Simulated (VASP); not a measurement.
The system is Mn.

```
Mn
1.0
     2.45150    0.00000    0.00000
    -1.22575    2.12306    0.00000
     0.00000    0.00000    2.10251
Mn
1
Direct
  0.00000 0.00000 0.00000
```

Base run:

| Quantity | Value |
| --- | --- |
| Program | VASP 6.6.1 |
| Functional | PBEsol |
| Potentials or basis | VASP PAW PBE potentials, release 64 (Mn_pv) |
| Cutoff | 520 eV |
| k mesh | 27 × 27 × 26 |
| Occupations | gaussian, width 0.1 eV |
| Spin | no spin polarisation |

Its results: pressure 0.5 GPa.

The run is repeated on the same cell with these changes: potentials or basis from VASP PAW PBE potentials, release 64 (Mn_pv) to VASP PAW PBE potentials, release 64 (Mn_sv); cutoff from 520 eV to 600 eV; further incar settings from ALGO = Normal; EDIFF = 1e-07; NBANDS = 12 to ALGO = Normal; EDIFF = 1e-06; NBANDS = 14; valence electrons from 13 to 15. What comes out?

Pressure -3.0 GPa.

Caveats: the PAW data sets were made with another functional, which shifts forces and pressure a little; the run has no spin polarisation.

Of two timed runs behind this (PBEsol single point), the shorter took 82 s of wall time and the longer 2.3 min, on one MPI rank of Intel Xeon Platinum 8375C (Ice Lake) or Intel Xeon Platinum 8488C (Sapphire Rapids). Launch command: `mpirun -np 1 vasp_std > vasp.out`. The hosts were shared, so the times are rough.
